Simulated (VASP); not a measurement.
Al: single point with r2SCAN

Crystal: Al.

```
CELL_PARAMETERS angstrom
2.00014 -3.98675 -2.00014
3.98792 -1.99337 1.98778
-2.00296 -3.98957 2.00296
ATOMIC_POSITIONS crystal
Al 0.83333 0.33333 0.50000
Al 0.66667 0.66667 0.00000
Al 0.50000 0.00000 0.50000
Al 0.33333 0.33333 0.00000
Al 0.16667 0.66667 0.50000
Al 0.00000 0.00000 0.00000
```

- Program: VASP 6.6.1
- Task: single point
- Functional: r2SCAN
- Potentials or basis: VASP PAW PBE potentials, release 64 (Al)
- Cutoff: 550 eV
- k mesh: 8 × 8 × 8
- Occupations: gaussian, width 0.1 eV
- Spin: no spin polarisation
- Dipole correction: no
- Further INCAR settings: ALGO = Normal; EDIFF = 1e-06; NBANDS = 18

```
Pressure               : -0.3 GPa
Band gap on the k mesh : zero (bands 9 and 10 overlap by 4.61 eV)
```

Stress tensor (GPa, compression positive):
```
-0.35  0.04 -0.11
 0.04 -0.23 -0.04
-0.11 -0.04 -0.35
```

Levels at points of the mesh, in eV from the Fermi level:
```tsv
k point	band 5	band 6	band 7	band 8	band 9	band 10	band 11	band 12	band 13	band 14
(0.00, 0.00, 0.00)	-3.63	-3.16	-3.16	-2.61	-2.61	-1.26	-1.26	0.58	0.58	3.10
(0.50, 0.00, 0.00)	-5.01	-5.01	-0.84	-0.84	-0.51	-0.51	3.01	3.01	3.93	3.93
(0.00, 0.50, 0.00)	-3.27	-3.16	-3.16	-2.63	-2.63	-1.68	3.11	3.11	4.20	4.20
(0.00, 0.00, 0.50)	-3.47	-3.47	-1.93	-1.93	-1.93	-1.93	1.55	1.55	1.55	1.55
(0.50, 0.00, 0.50)	-5.17	-4.58	-3.29	-1.71	1.73	1.73	3.27	3.27	3.47	3.47
(0.00, 0.50, 0.50)	-5.52	-5.52	-0.90	-0.90	2.60	2.60	2.60	2.60	3.98	3.98
```

Wall time 31 min on 1 thread of Oxide Virtual Turin-like Processor (shared host), peak memory 0.34 GiB.

Caveat: the PAW data sets were made with another functional, which shifts forces and pressure a little.
